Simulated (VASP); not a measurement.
# Ni (P6_3/mmc) in VASP: single point with PBE

Aim: the single point of Ni with PBE.

Everything below comes from runs of VASP 6.6.1. Logs are shortened: lines on timing, memory, paths and dates and some standing lists are left out, and cuts for length are marked.

**1. The cell of the first run**

It takes space group P6_3/mmc (No. 194, hexagonal). The conventional cell has a = 2.484 Å, b = 2.484 Å, c = 4.090 Å, α = 90.00°, β = 90.00°, γ = 120.00°. Within 3.3 Å of Ni (site symmetry -6m2) lie 12 Ni at 2.48 to 2.50 Å.

**2. Single point, PBE**

INCAR

```
SYSTEM = Ni
PREC = Accurate ; ENCUT = 520
EDIFF = 1E-6 ; ISMEAR = 0
SIGMA = 0.05 ; LREAL = .False.
LASPH = .True. ; NELM = 80
ALGO = Normal ; ISIF = 2
LWAVE = .False. ; LCHARG = .False.
GGA = PE ; NBANDS = 17
```

KPOINTS

```
regular mesh
0
Gamma
  20 20 10
  0 0 0
```

POSCAR

```
Ni
1.0
    2.4835117988      0.0000000000      0.0000000000
   -1.2417558994      2.1507843084      0.0000000000
    0.0000000000      0.0000000000      4.0896851390
Ni
2
Direct
    0.3333333333      0.6666666667      0.7500000000
    0.6666666667      0.3333333333      0.2500000000
```

Potentials or basis: VASP PAW PBE potentials, release 64 (Ni).

The run is started by

```bash
$ cat potpaw_PBE.64/Ni/POTCAR > POTCAR
$ mpirun -np 1 vasp_std > vasp.out
```

OUTCAR:

```text
SYSTEM = Ni
   PREC = Accurate
   ENCUT = 520
   EDIFF = 1E-6
   ISMEAR = 0
   LREAL = .False.
   LASPH = .True.
   NELM = 80
   ISIF = 2
   GGA = PE

 ion  position               nearest neighbor table
   1  0.333  0.667  0.750-   2 2.50   2 2.50   2 2.50   2 2.50   2 2.50   2 2.50
   2  0.667  0.333  0.250-   1 2.50   1 2.50   1 2.50   1 2.50   1 2.50   1 2.50

  LATTYP: Found a hexagonal cell.
 ALAT       =     2.4835117988
 C/A-ratio  =     1.6467347330

  Lattice vectors:

 A1 = (   2.4835117988,   0.0000000000,   0.0000000000)
 A2 = (  -1.2417558994,   2.1507843084,   0.0000000000)
 A3 = (   0.0000000000,   0.0000000000,   4.0896851390)

Analysis of symmetry for initial positions (statically):
=====================================================================
 Subroutine PRICEL returns:
 Original cell was already a primitive cell.

 Routine SETGRP: Setting up the symmetry group for a
 hexagonal supercell.

 Subroutine GETGRP returns: Found 24 space group operations
 (whereof 12 operations were pure point group operations)
 out of a pool of 24 trial point group operations.

The static configuration has the point symmetry D_3d.
 The point group associated with its full space group is D_6h.

Analysis of symmetry for dynamics (positions and initial velocities):
=====================================================================
 Subroutine PRICEL returns:
 Original cell was already a primitive cell.

 Routine SETGRP: Setting up the symmetry group for a
 hexagonal supercell.

 Subroutine GETGRP returns: Found 24 space group operations
 (whereof 12 operations were pure point group operations)
 out of a pool of 24 trial point group operations.

The dynamic configuration has the point symmetry D_3d.
 The point group associated with its full space group is D_6h.

 Subroutine INISYM returns: Found 24 space group operations
 (whereof 12 operations are pure point group operations),
 and found     1 'primitive' translations

----------------------------------------------------------------------------------------

                                     Primitive cell

  volume of cell :      21.8450

  direct lattice vectors                    reciprocal lattice vectors
     2.483511799  0.000000000  0.000000000     0.402655627  0.232473335  0.000000000
    -1.241755899  2.150784308  0.000000000     0.000000000  0.464946669  0.000000000
     0.000000000  0.000000000  4.089685139     0.000000000  0.000000000  0.244517601

  length of vectors
     2.483511799  2.483511799  4.089685139     0.464946669  0.464946669  0.244517601

  position of ions in fractional coordinates (direct lattice)
     0.333333333  0.666666667  0.750000000
     0.666666667  0.333333333  0.250000000

  ion indices of the primitive-cell ions
   primitive index   ion index
                 1           1
                 2           2

----------------------------------------------------------------------------------------

 KPOINTS: regular mesh

Automatic generation of k-mesh.
 Grid dimensions read from file:
 generate k-points for:   20   20   10

 Generating k-lattice:

  Cartesian coordinates                     Fractional coordinates (reciprocal lattice)
     0.020132781  0.011623667  0.000000000     0.050000000  0.000000000  0.000000000
     0.000000000  0.023247333  0.000000000     0.000000000  0.050000000  0.000000000
     0.000000000  0.000000000  0.024451760     0.000000000  0.000000000  0.100000000

  Length of vectors
     0.023247333  0.023247333  0.024451760

  Shift w.r.t. Gamma in fractional coordinates (k-lattice)
     0.000000000  0.000000000  0.000000000

 Subroutine IBZKPT returns following result:
 ===========================================

 Found    264 irreducible k-points:

 Following reciprocal coordinates:
            Coordinates               Weight
  0.000000  0.000000  0.000000      1.000000
  0.050000  0.000000  0.000000      6.000000
  0.100000  0.000000  0.000000      6.000000
  0.150000  0.000000  0.000000      6.000000
  0.200000  0.000000  0.000000      6.000000
  0.250000  0.000000  0.000000      6.000000
[... 16 lines left out ...]
  0.200000  0.100000  0.000000     12.000000
  0.250000  0.100000  0.000000     12.000000
 [... further k-points ...]
   k-points           NKPTS =    264   k-points in BZ     NKDIM =    264   number of bands    NBANDS=     17
   number of dos      NEDOS =    301   number of ions     NIONS =      2
   total plane-waves  NPLWV =   9720
   dimension x,y,z NGX =    18 NGY =   18 NGZ =   30
   dimension x,y,z NGXF=    36 NGYF=   36 NGZF=   60
   ions per type =               2
   NGX,Y,Z   is equivalent  to a cutoff of  12.05, 12.05, 12.20 a.u.
   NGXF,Y,Z  is equivalent  to a cutoff of  24.10, 24.10, 24.39 a.u.
 SYSTEM =  Ni
   PREC   = accura    normal or accurate (medium, high low for compatibility)
   ISTART =      0    job   : 0-new  1-cont  2-samecut
   ICHARG =      2    charge: 1-file 2-atom 10-const
   ISPIN  =      1    spin polarized calculation?
   LNONCOLLINEAR =      F non collinear calculations
   LSORBIT =      F    spin-orbit coupling
   LASPH  =      T    aspherical Exc in radial PAW
   ENCUT  =  520.0 eV  38.22 Ry    6.18 a.u.   4.62  4.62  7.60*2*pi/ulx,y,z
   NELM   =     80;   NELMIN=  2; NELMDL= -5     # of ELM steps
   EDIFF  = 0.1E-05   stopping-criterion for ELM
   LREAL  =      F    real-space projection
   EDIFFG = 0.1E-04   stopping-criterion for IOM
   NSW    =      0    number of steps for IOM
   IBRION =     -1    ionic relax: 0-MD 1-quasi-New 2-CG
   NFREE  =      0    steps in history (QN), initial steepest desc. (CG)
   ISIF   =      2    stress and relaxation
   ISYM   =      2    0-nonsym 1-usesym 2-fastsym
   POTIM  = 0.5000    time-step for ionic-motion
   TEBEG  =    0.0;   TEEND  =   0.0 temperature during run
   PSTRESS=    0.0 pullay stress
   NELECT =      20.0000    total number of electrons
   NUPDOWN=      -1.0000    fix difference up-down
   EMIN   =  10.00;   EMAX   =-10.00  energy-range for DOS
   EFERMI =   0.00;   METHOD = LEGACY
   ISMEAR =     0;   SIGMA  =   0.05  broadening in eV -4-tet -1-fermi 0-gaus
   EFERMI_NEDOS =   21; number of points for ismear=-14 and -15
   IALGO  =     38    algorithm
   IMIX   =      4    mixing-type and parameters
     AMIX     =   0.40;   BMIX     =  1.00
     AMIX_MAG =   1.60;   BMIX_MAG =  1.00
  volume/ion in A,a.u.               =      10.92        73.71
  Fermi-wavevector in a.u.,A,eV,Ry     =   1.589646  3.003996 34.381588  2.526975
  Thomas-Fermi vector in A             =   2.688464
   LORBIT       =      0    0 simple, 1 ext, 2 COOP (PROOUT), +10 PAW based schemes
   GGA     = PE    functional components
   LHFCALC =     F    Hartree Fock is set to
   AEXX    =    0.0000 exact exchange contribution
   IVDW    =     0    specifies the selected vdW correction
   LEPSILON=     F    determine dielectric tensor
   LRPA    =     F    only Hartree local field effects (RPA)
 non-spin polarized calculation
 Gauss-broadening in eV      SIGMA  =   0.05
  energy-cutoff  :      520.00
  volume of cell :       21.85
 maximum number of plane-waves:       602
   NGX =  9   NGY =  9   NGZ = 15

 number of electron      20.0000014 magnetization

 Free energy of the ion-electron system (eV)
  ---------------------------------------------------
  ext. energy  EPLUGINS =         0.00000000
  ---------------------------------------------------
  free energy    TOTEN  =       -10.77546842 eV

  energy without entropy =      -10.76207042  energy(sigma->0) =      -10.76876942

 E-fermi :   9.1354     XC(G=0): -13.2288

 val. band max:        9.1350132042   @ k =   0.3000   0.0000   0.1000
 cond. band min:       9.1356684407   @ k =   0.2500   0.1000   0.1000
 fundamental gap:      0.0006552365
 Fermi energy:         9.1354226676

 k-point     1 :       0.0000    0.0000    0.0000
  band No.  band energies     occupation
      1       0.3206      2.00000
      2       4.7360      2.00000
      3       7.2803      2.00000
      4       7.3608      2.00000
      5       7.3608      2.00000
      6       7.6303      2.00000
[... 9 lines left out ...]
     16      33.8775      0.00000
     17      34.5697      0.00000

 k-point     2 :       0.0500    0.0000    0.0000
  band No.  band energies     occupation
      1       0.4080      2.00000
      2       4.7923      2.00000
      3       7.2080      2.00000
      4       7.3992      2.00000
      5       7.4221      2.00000
      6       7.6092      2.00000
[... 9 lines left out ...]
     16      32.7799      0.00000
     17      34.6355      0.00000

 k-point     3 :       0.1000    0.0000    0.0000
  band No.  band energies     occupation
      1       0.6679      2.00000
      2       4.9526      2.00000
      3       7.0812      2.00000
      4       7.4947      2.00000
      5       7.5118      2.00000
      6       7.5788      2.00000
[... 9 lines left out ...]
     16      31.8499      0.00000
     17      34.7130      0.00000

 k-point     4 :       0.1500    0.0000    0.0000
  band No.  band energies     occupation
      1       1.0922      2.00000
      2       5.1890      2.00000
      3       6.9299      2.00000
      4       7.1518      2.00000
      5       7.4294      2.00000
      6       7.6915      2.00000
[... 9 lines left out ...]
     16      31.2612      0.00000
     17      33.5288      0.00000
[... 343 lines left out ...]
      1       1.9072      2.00000
      2       5.5684      2.00000
      3       6.6107      2.00000
      4       6.6679      2.00000
      5       7.3450      2.00000
      6       7.5741      2.00000
[... 9 lines left out ...]
     16      31.4746      0.00000
     17      32.7032      0.00000

 k-point    23 :       0.2000    0.1000    0.0000
  band No.  band energies     occupation
      1       2.5926      2.00000
      2       5.7543      2.00000
      3       6.3059      2.00000
      4       6.5466      2.00000
      5       7.3025      2.00000
      6       7.4510      2.00000
[... 9 lines left out ...]
     16      29.4542      0.00000
     17      30.8124      0.00000

 k-point    24 :       0.2500    0.1000    0.0000
  band No.  band energies     occupation
      1       3.3511      2.00000
      2       5.7863      2.00000
      3       6.0569      2.00000
      4       6.5228      2.00000
      5       7.3378      2.00000
      6       7.3510      2.00000
[... 9 lines left out ...]
     16      27.5126      0.00000
     17      28.8090      0.00000

 [... further k-points ...]
[... 5 lines left out ...]
  --------------------------------------------------------------------------------------
  -------------------------------------------------------------------------------------
  Total       -0.2029499     -0.2029499     -0.0635422      0.0000000      0.0000000      0.0000000
  in kB      -14.8849198    -14.8849198     -4.6603677      0.0000000      0.0000000      0.0000000
  external PRESSURE =     -11.4767358 kB  Pullay stress =       0.0000000 kB

 VOLUME and BASIS-vectors are now :
 -----------------------------------------------------------------------------
  energy-cutoff  :      520.00
  volume of cell :       21.85
      direct lattice vectors                 reciprocal lattice vectors
     2.483511799  0.000000000  0.000000000     0.402655627  0.232473335  0.000000000
    -1.241755899  2.150784308  0.000000000     0.000000000  0.464946669  0.000000000
     0.000000000  0.000000000  4.089685139     0.000000000  0.000000000  0.244517601

 POSITION                                       TOTAL-FORCE (eV/Angst)
 -----------------------------------------------------------------------------------
     -0.00000      1.43386      3.06726        -0.000000     -0.000000      0.000000
      1.24176      0.71693      1.02242         0.000000      0.000000      0.000000
 -----------------------------------------------------------------------------------
    total drift:                               -0.000000     -0.000000     -0.000000

  FREE ENERGIE OF THE ION-ELECTRON SYSTEM (eV)
  ---------------------------------------------------
  free  energy   TOTEN  =       -10.7754684207 eV

  energy  without entropy=      -10.7620704211  energy(sigma->0) =      -10.76876942
```

Run time: 44 s. Hardware: 1 thread of Intel Xeon Platinum 8488C (Sapphire Rapids), shared host; peak memory 0.19 GiB.

What came out:

| Item | Value |
| --- | --- |
| Free energy | -10.7755 eV |
| Pressure | -1.1 GPa |
| Band gap on the k mesh | zero (band 10 reaches 9.25 eV, above the bottom of band 11 at 8.72 eV) |

Caveat: the run has no spin polarisation. Spin polarisation is off, so any magnetic state and its effect on volume and gap are missing.
